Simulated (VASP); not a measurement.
## MnO: single point with r2SCAN

MnO:

```
Mn O
1.0
     3.41607    0.00000    0.00000
    -1.70803    2.95840    0.00000
     0.00000    0.00000    5.45637
Mn O
2 2
Direct
  0.66667 0.33333 0.51096
  0.33333 0.66667 0.01096
  0.66667 0.33333 0.87547
  0.33333 0.66667 0.37547
```

```yaml
Program: VASP 6.6.1
Task: single point
Functional: r2SCAN
Potentials_or_basis: VASP PAW PBE potentials, release 64 (Mn_pv, O)
Cutoff: 660 eV
k_mesh: 9 × 9 × 5
Occupations: fermi-dirac, width 0.05 eV
Spin: collinear spin, ferromagnetic start
Starting_moments: "[4.0, 4.0, 0.0, 0.0] μB"
```

| Property | Result |
| --- | --- |
| Pressure | -1.2 GPa |
| Largest force | 0.638 eV/Å |
| Band gap on the k mesh | 0.11 eV |
| Net moment | 10.00 μB per cell |
| Site moments | Mn +4.50; O +0.18 μB |
| Valence electrons inside the program's atomic spheres | Mn 11.38; O 5.04 |

Forces on the atoms (eV/Å):
```
Mn   0.000  0.000 -0.638
Mn   0.000  0.000 -0.638
O    0.000  0.000  0.638
O    0.000  0.000  0.638
```

Stress tensor (GPa, compression positive):
```
-3.55  0.00  0.00
 0.00 -3.55  0.00
 0.00  0.00  3.46
```

Levels at points of the mesh, in eV from the valence-band top:
Spin up:
```
           k point  band 20  band 21  band 22  band 23  band 24  band 25  band 26  band 27  band 28  band 29
(0.00, 0.00, 0.00)    -1.04    -1.04    -0.92     0.00     0.00     0.11     4.34     6.20    12.22    12.22
```
Spin down:
| k point | band 10 | band 11 | band 12 | band 13 | band 14 | band 15 | band 16 | band 17 | band 18 | band 19 |
| --- | --- | --- | --- | --- | --- | --- | --- | --- | --- | --- |
| (0.00, 0.00, 0.00) | -4.56 | -4.40 | -4.40 | -4.24 | -4.24 | 0.65 | 2.40 | 2.40 | 2.42 | 3.23 |

Wall time 11 min on 1 thread of Oxide Virtual Turin-like Processor, with other jobs on the host, peak memory 0.3 GiB.

Caveat: the stress differs along the axes, from -4 to 3 GPa; the PAW data sets were made with another functional, which shifts forces and pressure a little; the run started ferromagnetic, and an antiferromagnetic order may lie lower in energy. A k mesh can miss the band edges.
